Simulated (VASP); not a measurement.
Li2O: single point with PBE

The system is Li2O.

```
Li O
1.0
     1.57860    0.91141    4.75937
    -1.57860    0.91141    4.75937
     0.00000   -1.82281    4.75937
Li O
2 1
Direct
  0.26645 0.26645 0.26645
  0.73355 0.73355 0.73355
  0.00000 0.00000 0.00000
```

| Quantity | Value |
| --- | --- |
| Program | VASP 6.6.1 |
| Task | single point |
| Functional | PBE |
| Potentials or basis | VASP PAW PBE potentials, release 64 (Li_sv, O) |
| Cutoff | 750 eV |
| k mesh | 6 × 6 × 6 |
| Occupations | gaussian, width 0.1 eV |
| Spin | no spin polarisation |

```
Pressure               : -7.6 GPa
Largest force          : 1.685 eV/Å
Band gap on the k mesh : zero (filled and empty bands touch)
```

Forces in eV/Å, atoms in the order of the input:
```
Li   0.000  0.000  1.685
Li   0.000  0.000 -1.685
O    0.000  0.000  0.000
```

Stress tensor (GPa, compression positive):
```
 -4.31   0.00   0.00
  0.00  -4.31   0.00
  0.00   0.00 -14.34
```

Levels at points of the mesh, in eV from the Fermi level:
| k point | band 3 | band 4 | band 5 | band 6 | band 7 | band 8 | band 9 | band 10 |
| --- | --- | --- | --- | --- | --- | --- | --- | --- |
| (0.00, 0.00, 0.00) | -15.71 | -1.70 | -0.31 | -0.09 | -0.09 | 7.77 | 8.58 | 12.96 |
| (0.50, 0.00, 0.00) | -15.37 | -2.65 | -1.33 | -0.76 | 4.31 | 4.85 | 6.94 | 11.38 |
| (0.50, 0.50, 0.00) | -15.37 | -2.55 | -1.48 | -0.78 | 3.33 | 5.32 | 9.77 | 10.80 |
| (0.50, 0.50, 0.50) | -15.70 | -2.79 | -0.10 | -0.10 | 1.85 | 5.85 | 10.10 | 13.19 |

Run time: 2 min on 1 thread of Intel Xeon 8259CL, with other jobs on the host, peak memory 0.31 GiB.

Caveat: the k points lie up to 0.39 Å⁻¹ apart; semilocal functionals underestimate gaps, and a narrow one can read as zero; forces of over 1 eV/Å act on the atoms, so gaps and moduli don't describe the material at rest.
